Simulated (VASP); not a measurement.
Here is a VASP 6.6.1 calculation.

File INCAR:

```
  PREC = Accurate
  ENCUT = 520
  EDIFF = 1E-8
  ISMEAR = -1
  SIGMA = 0.08
  LREAL = False
  LASPH = True
  NELM = 60
  ALGO = Normal
  ISIF = 2
  LWAVE = False
  LCHARG = False
  GGA = PS
  LEFG = True
  NBANDS = 15
```

KPOINTS

```
Automatic mesh
0
Gamma
  17 17 10
```

Contents of POSCAR:

```
Fe
1.0
    2.4178204650      0.0000000000      0.0000000000
   -1.2089102325      2.0938939445      0.0000000000
    0.0000000000      0.0000000000      3.8161488980
Fe
2
Direct
    0.3333333333      0.6666666667      0.2500000000
    0.6666666667      0.3333333333      0.7500000000
```

Potentials or basis: VASP PAW PBE potentials, release 64 (Fe).

Launch:

```bash
$ cat potpaw_PBE.64/Fe/POTCAR > POTCAR
$ mpirun -np 1 vasp_std > vasp.out
```

(1) Predict the band gap on the k mesh.

(2) Estimate the pressure.

Answers

(1) zero (band 8 reaches 8.27 eV, above the bottom of band 9 at 6.30 eV).

(2) 5.0 GPa.

Caveat: without QUAD_EFG the Cq values of the log hold for a quadrupole moment of 1 mb, not for the nuclei; the PAW data sets were made with another functional, which shifts forces and pressure a little; the run has no spin polarisation.

Run time: the VASP run behind this (2 atoms in its input) took 41 s on one MPI rank of Intel Xeon Platinum 8124M (Skylake/Cascade Lake). The host was shared with other jobs.
